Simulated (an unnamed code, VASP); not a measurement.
**Two plane-wave programs on Be**

INCAR

```
  ALGO = Normal
  EDIFF = 1E-6
  ENCUT = 600
  GGA = PS
  GGA_COMPAT = F
  ISIF = 2
  ISMEAR = 0
  LASPH = T
  LCHARG = T
  LELF = T
  LREAL = F
  LVHAR = T
  LWAVE = F
  NBANDS = 12
  NELM = 120
  PREC = Accurate
  SIGMA = 0.1
```

Contents of KPOINTS:

```
k-points
0
Gamma
  8 8 6
```

The input POSCAR:

```
Be
1.0
    1.2552087572     -3.9817800455      0.0000000000
    1.2552087572      3.9817800455      0.0000000000
    0.0000000000      0.0000000000      3.3219422094
Be
4
Direct
    0.0980000000      0.9020000000      0.9100000000
    0.5980000000      0.4020000000      0.5900000000
    0.9020000000      0.0980000000      0.0900000000
    0.4020000000      0.5980000000      0.4100000000
```

Input for the unnamed code:

```yaml
crystal:
  lattice:
    - [1.2552087572, -3.9817800455, 0.0]
    - [1.2552087572, 3.9817800455, 0.0]
    - [0.0, 0.0, 3.3219422094]
  atoms:
    - { symbol: Be, position: [0.098, 0.902, 0.91] }
    - { symbol: Be, position: [0.598, 0.402, 0.59] }
    - { symbol: Be, position: [0.902, 0.098, 0.09] }
    - { symbol: Be, position: [0.402, 0.598, 0.41] }
basis:
  ecutwfc: 420
kpoints:
  mp_grid: { grid: [8, 8, 6] }
hamiltonian:
  xc: pbesol
scf:
  occupations: { method: gaussian, width: 0.1 }
  lower_state_search: "off"
output:
  forces: true
  stress: true
  eigenvalues: true
```

Alike in both runs: task single point; functional PBEsol; k mesh 8 × 8 × 6; occupations gaussian, width 0.1 eV; no spin polarisation.

```csv
,VASP,unnamed code
version,VASP 6.6.1,unnamed code
potentials or method,"VASP PAW PBE potentials, release 64 (Be)","scalar-relativistic, plane waves, PAW"
plane-wave cutoff (eV),600,420
valence electrons in the cell,8,8
```

```tsv
	VASP	unnamed code	unnamed code less VASP
gap on the k mesh at the Fermi level (eV)	none	none	-
rms of the force components (eV/Å)	4.680	4.653	-0.0277
```

VASP's potentials were made for PBE, not for PBEsol. Atom by atom the forces differ by 0.029 eV/Å (rms over components). A gap of «none» marks a metal or a gap that the smearing closes.
